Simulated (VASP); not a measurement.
Input of a VASP 6.6.1 run:

The input INCAR:

```
PREC     = Accurate       # precision mode
ENCUT    = 520            # plane-wave cutoff, eV
EDIFF    = 1E-6           # SCF threshold, eV
ISMEAR   = 0              # smearing method
SIGMA    = 0.15           # smearing width, eV
LREAL    = Auto         
LASPH    = True           # aspherical terms in the spheres
NELM     = 60             # most SCF steps
ALGO     = Normal         # electronic algorithm
ISIF     = 2              # what is computed and relaxed
LWAVE    = False          # write WAVECAR
LCHARG   = False          # write CHGCAR
NBANDS   = 56             # bands
```

KPOINTS

```
regular mesh
0
Gamma
  3 3 3
```

Contents of POSCAR:

```
Li12Cd4H
1.0
    6.6123880000      0.0000000000      0.0000000000
    0.0000000000      6.6123880000      0.0000000000
    0.0000000000      0.0000000000      6.6123880000
Li Cd H
12 4 1
Direct
    0.2425668306      0.2537570391      0.2547807237
    0.7451306548      0.7477753877      0.7569102116
    0.4946630476      0.4987801684      0.5070629552
    0.7503333138      0.7328512785      0.2512593030
    0.2539451708      0.2337462653      0.7488562377
   -0.0313062391     -0.0006121843      0.4786140801
    0.7457711193      0.2512524976      0.7574513171
    0.2431788637      0.7452808274      0.2553561588
    0.0065525495      0.5003446561     -0.0077651221
    0.2544224568      0.7651290275      0.7484486694
    0.7509209986      0.2661469654      0.2507429994
    0.5210131347     -0.0005193283      0.0336861660
   -0.0024443514     -0.0011877706      0.0040771957
    0.4941549104      0.4994408979      0.0039301989
    0.5028957768     -0.0000831772      0.4962302575
   -0.0030264407      0.4995078934      0.5089253686
    0.7190942213     -0.0006918832      0.2728908225
```

Potentials or basis: VASP PAW LDA potentials, release 64 (Li_sv, Cd, H).

The run is started by

```sh
$ cat potpaw_LDA.64/Li_sv/POTCAR potpaw_LDA.64/Cd/POTCAR potpaw_LDA.64/H/POTCAR > POTCAR
$ mpirun -np 1 vasp_std > vasp.out
```

Question: Estimate the largest force.

Answer: 0.039 eV/Å.

Forces in eV/Å, atoms in the order of the input:
```
Li   0.004 -0.005  0.001
Li   0.003 -0.003 -0.001
Li   0.003  0.002 -0.004
Li  -0.007 -0.006 -0.007
Li  -0.010  0.000 -0.006
Li   0.006  0.001  0.016
Li   0.001  0.002 -0.003
Li   0.001  0.002  0.000
Li  -0.001 -0.003  0.003
Li  -0.012  0.001 -0.006
Li  -0.010  0.000 -0.005
Li   0.005  0.001  0.013
Cd  -0.001  0.002 -0.001
Cd  -0.006  0.000 -0.004
Cd  -0.011  0.000  0.018
Cd  -0.004  0.000 -0.003
H    0.037  0.007 -0.010
```

Cost: a run of the LDA single point behind this (17 atoms in its input) needed 2.6 min on one MPI rank of Intel Xeon 6975P-C (Granite Rapids). The host was shared with other jobs.
